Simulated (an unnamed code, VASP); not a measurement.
Two plane-wave programs on C11O

```
C O
1.0
     3.64732    0.00000    0.00000
    -1.66588    3.93102    0.00000
     0.00000    0.00000   23.18096
C O
11 1
Direct
  0.50018 0.33339 0.17256
  0.49982 0.66661 0.17256
  0.50018 0.83339 0.22572
  0.49982 0.16661 0.22572
  0.50002 0.33532 0.27887
  0.49998 0.66468 0.27887
  0.50013 0.83665 0.33226
  0.49987 0.16335 0.33226
  0.49976 0.35443 0.38096
  0.50024 0.64557 0.38096
  0.74976 0.85443 0.54704
  0.74976 0.85443 0.49743
```

Alike in both runs: task single point; functional PBE; dispersion D3(BJ); k mesh 8 × 7 × 1; occupations gaussian, width 0.05 eV; no spin polarisation.

```csv
,VASP,unnamed code
version,VASP 6.6.1,unnamed code
potentials or method,"VASP PAW PBE potentials, release 64 (C, O)","scalar-relativistic, plane waves, PAW"
plane-wave cutoff (eV),520,420
valence electrons in the cell,50,50
```

|  | VASP | unnamed code | unnamed code less VASP |
| --- | --- | --- | --- |
| gap on the k mesh at the Fermi level (eV) | none | none | - |
| rms of the force components (eV/Å) | 1.634 | 1.672 | +0.0383 |
| work function, face that differs most (eV) | 5.71 | 5.76 | +0.049 |

A gap of «none» marks a metal or a gap that the smearing closes.

Noted on VASP's run: the standard files for N, O and F lose accuracy on very short bonds.

Run times:

|  | VASP | unnamed code |
| --- | --- | --- |
| wall time | not given | 37 s |
| run on | 1 core | 1 thread |
| processor | Intel Xeon 6975P-C (Granite Rapids) | Arm Neoverse V2 |
| launch command | `mpirun -np 1 vasp_std > vasp.out` | `dft run input.yaml --threads 1 --pin off --max-ram 3072MiB --backend cpu --events-out ev --progress --plain --runs-dir out` |

Each time is that of a single run on a host shared with other jobs, which can slow it. A run may also have computed things that aren't shown. The unnamed code was a development build.
